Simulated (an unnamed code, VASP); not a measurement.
## Two plane-wave programs on C

```
C
1.0
     0.02825    1.76751    1.76751
     1.76751    0.02825    1.76751
     1.76751    1.76751    0.02825
C
2
Direct
  0.00024 0.00024 0.00024
  0.24976 0.24976 0.24976
```

Change from the starting cell: strained cell.

Alike in both runs: functional LDA; k mesh 9 × 9 × 9; occupations gaussian, width 0.02 eV; no spin polarisation.

The unnamed code relaxed the structure, and its values are those at the end. VASP's run is a single point on that final structure, the one shown.

|  | VASP | unnamed code |
| --- | --- | --- |
| version | VASP 6.6.1 | unnamed code |
| potentials or method | VASP PAW LDA potentials, release 64 (C_h) | scalar-relativistic, plane waves, PAW |
| plane-wave cutoff (eV) | 1300 | 420 |
| valence electrons in the cell | 8 | 8 |

VASP gave:

```
gap on the k mesh at the Fermi level (eV) : 4.20
least direct gap on the mesh (eV)         : 5.15
pressure (GPa)                            : 11.7
```

Question: Which values does the unnamed code return?

Answer: gap on the k mesh at the Fermi level (eV): 4.20; least direct gap on the mesh (eV): 5.15; pressure (GPa): 10.6.

The unnamed code warns that its potentials were made for another functional, while VASP's fit it. LDA's correlation is that of Perdew and Zunger in VASP and of Perdew and Wang (1992) in the unnamed code. The unnamed code's warnings: stress scf threshold loose.

How long it took:

|  | unnamed code | VASP |
| --- | --- | --- |
| wall time | 0.56 s | not given |
| run on | 4 threads | 1 core |
| processor | Intel Xeon 6975P-C (Granite Rapids) | Intel Xeon Platinum 8259CL (Skylake/Cascade Lake) |
| launch command | `dft run input.yaml --threads 4 --pin off --max-ram 10240MiB --backend cpu --events-out ev --progress --plain --runs-dir out` | `mpirun -np 1 vasp_std > vasp.out` |

Each time is that of a single run on a shared host, so it is rough. The unnamed code's time covers its whole relaxation, of 4 steps. The unnamed code was a development build.
